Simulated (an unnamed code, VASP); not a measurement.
**Pt3Br: VASP beside the unnamed code**

File POSCAR:

```
Pt3Br
1.0
    4.0803600000      0.0000000000      0.0000000000
    0.0000000000      4.0803600000      0.0000000000
    0.0000000000      0.0000000000      4.0803600000
Br Pt
1 3
Direct
    0.0000000000      0.0000000000      0.0000000000
    0.0000000000      0.5000000000      0.5000000000
    0.5000000000      0.0000000000      0.5000000000
    0.5000000000      0.5000000000      0.0000000000
```

INCAR.step1

```
SYSTEM = Pt3Br
PREC = Accurate
ENCUT = 550
ISMEAR = -1
SIGMA = 0.1
LREAL = .FALSE.
LASPH = .TRUE.
NELM = 120
NBANDS = 26
GGA = PE
ALGO = Normal
EDIFF = 1E-5
LWAVE = .TRUE.
LCHARG = .FALSE.
GGA_COMPAT = .FALSE.
```

INCAR.step2

```
SYSTEM = Pt3Br
PREC = Accurate
ENCUT = 550
EDIFF = 1E-6
ISMEAR = -1
SIGMA = 0.1
LREAL = .FALSE.
LASPH = .TRUE.
NELM = 120
ALGO = Normal
ISIF = 2
LWAVE = .FALSE.
LCHARG = .FALSE.
METAGGA = R2SCAN
LMIXTAU = .TRUE.
NBANDS = 26
ISTART = 1
GGA_COMPAT = .FALSE.
```

File KPOINTS:

```
Automatic mesh
0
G
  5 5 5
  0 0 0
```

Input for the unnamed code:

```yaml
crystal:
  lattice:
    - [4.08036, 0.0, 0.0]
    - [0.0, 4.08036, 0.0]
    - [0.0, 0.0, 4.08036]
  atoms:
    - { symbol: Br, position: [0.0, 0.0, 0.0] }
    - { symbol: Pt, position: [0.0, 0.5, 0.5] }
    - { symbol: Pt, position: [0.5, 0.0, 0.5] }
    - { symbol: Pt, position: [0.5, 0.5, 0.0] }
  symmetry: { tolerance: 0.0003 }
kpoints:
  mp_grid: { grid: [5, 5, 5], shift: [0, 0, 0] }
magnetization:
  spin_polarized: false
scf:
  occupations: { method: fermi_dirac }
hamiltonian:
  pseudopotentials: { kind: paw }
  xc: r2scan
basis:
  ecutwfc: 500
output:
  forces: true
  stress: true
  eigenvalues: true
  write_density: true
  write_potential: true
  elf: true
  volumetric_format: npy
```

Alike in both runs: task single point; functional r2SCAN; k mesh 5 × 5 × 5; no spin polarisation.

|  | VASP | unnamed code |
| --- | --- | --- |
| version | VASP 6.6.1 | unnamed code |
| potentials or method | VASP PAW PBE potentials, release 64 (Br, Pt), cutoff 550 eV | PAW plane waves |
| occupations | fermi-dirac, width 0.1 eV | fermi-dirac |
| valence electrons in the cell | 37 | 61 |

|  | VASP | unnamed code | unnamed code less VASP |
| --- | --- | --- | --- |
| gap on the k mesh at the Fermi level (eV) | none | none | - |
| pressure (GPa) | -1.0 | -1.3 | -0.28 |

VASP's potentials were made for PBE, not for r2SCAN. A gap of «none» marks a metal or a gap that the smearing closes. VASP's potentials hold 37 valence electrons a cell and the unnamed code's 61, so a difference there can come from the potentials and not from the codes.

Spin-orbit coupling is off throughout.

Run times:

|  | VASP | unnamed code |
| --- | --- | --- |
| wall time | not given | 3 s |
| run on | 1 core | 1 thread |
| processor | Intel Xeon Platinum 8259CL (Skylake/Cascade Lake) | Intel Xeon 6975P-C (Granite Rapids) |
| launch command | `mpirun -np 1 vasp_std > vasp.out` | `dft run input.yaml --threads 1 --pin off --max-ram 2560MiB --backend cpu --events-out ev --progress --plain --runs-dir out` |

Each run was timed once on a host shared with other jobs, which can slow it. A time includes anything else that the run computed. The unnamed code was a development build.
